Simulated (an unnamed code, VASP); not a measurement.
Two plane-wave programs on Te

The input INCAR:

```
SYSTEM = Te
PREC = Accurate ; ENCUT = 600
EDIFF = 1E-6 ; ISMEAR = -1
SIGMA = 0.1 ; LREAL = .FALSE.
LASPH = .TRUE. ; NELM = 60
ALGO = Normal ; ISIF = 3
LWAVE = .FALSE. ; LCHARG = .FALSE.
GGA = CA ; IBRION = 2
NSW = 80 ; EDIFFG = -0.01
```

KPOINTS

```
regular mesh
0
G
  7 7 9
  0 0 0
```

File POSCAR:

```
Te
1.0
    5.4620799878      0.0000000000      0.0000000000
   -2.7310399939      4.7303000269      0.0000000000
    0.0000000000      0.0000000000      3.3482550325
Te
3
Direct
    0.0000000000      0.0000000000      0.0000000000
    0.3333333333      0.6666666667      0.5000000000
    0.6666666667      0.3333333333      0.5000000000
```

Input for the unnamed code:

```yaml
crystal:
  lattice:
    - [5.4620799878, 0.0, 0.0]
    - [-2.7310399939, 4.7303000269, 0.0]
    - [0.0, 0.0, 3.3482550325]
  atoms:
    - { symbol: Te, position: [0.0, 0.0, 0.0] }
    - { symbol: Te, position: [0.3333333333, 0.6666666667, 0.5] }
    - { symbol: Te, position: [0.6666666667, 0.3333333333, 0.5] }
hamiltonian:
  xc: lda
  pseudopotentials:
    kind: paw
    paw:
      Te: "pseudopotentials/Te.paw"
basis:
  ecutwfc: 420
  fft_grid_basis: typed
kpoints:
  mp_grid: { grid: [7, 7, 9], shift: [0, 0, 0] }
magnetization:
  spin_polarized: false
scf:
  occupations: { method: fermi_dirac, width: 0.1 }
relax:
  max_steps: 60
  f_tol: 0.01
  cell: {}
output:
  write_density: true
  write_potential: true
  elf: true
  volumetric_format: npy
```

Alike in both runs: task relaxation of cell and atoms; functional LDA; k mesh 7 × 7 × 9; occupations fermi-dirac, width 0.1 eV; no spin polarisation.

```csv
,VASP,unnamed code
version,VASP 6.6.1,unnamed code
potentials or method,"VASP PAW LDA potentials, release 64 (Te)","plane waves (420 eV) with PAW, scalar-relativistic"
plane-wave cutoff (eV),600,420
valence electrons in the cell,18,48
```

The unnamed code gave:

```
relaxed volume (Å³/atom)                                                      : 27.06
relaxed length of the cell vector where the two differ most in proportion (Å) : 3.224
```

Which values does VASP return?

Relaxed volume (Å³/atom): 27.07; relaxed length of the cell vector where the two differ most in proportion (Å): 3.227.

The unnamed code warns that its potentials were made for another functional, while VASP's fit it. LDA's correlation is that of Perdew and Zunger in VASP and of Perdew and Wang (1992) in the unnamed code. VASP's potentials hold 18 valence electrons a cell and the unnamed code's 48, so a difference there can come from the potentials and not from the codes.

Neither program's run includes spin-orbit coupling.
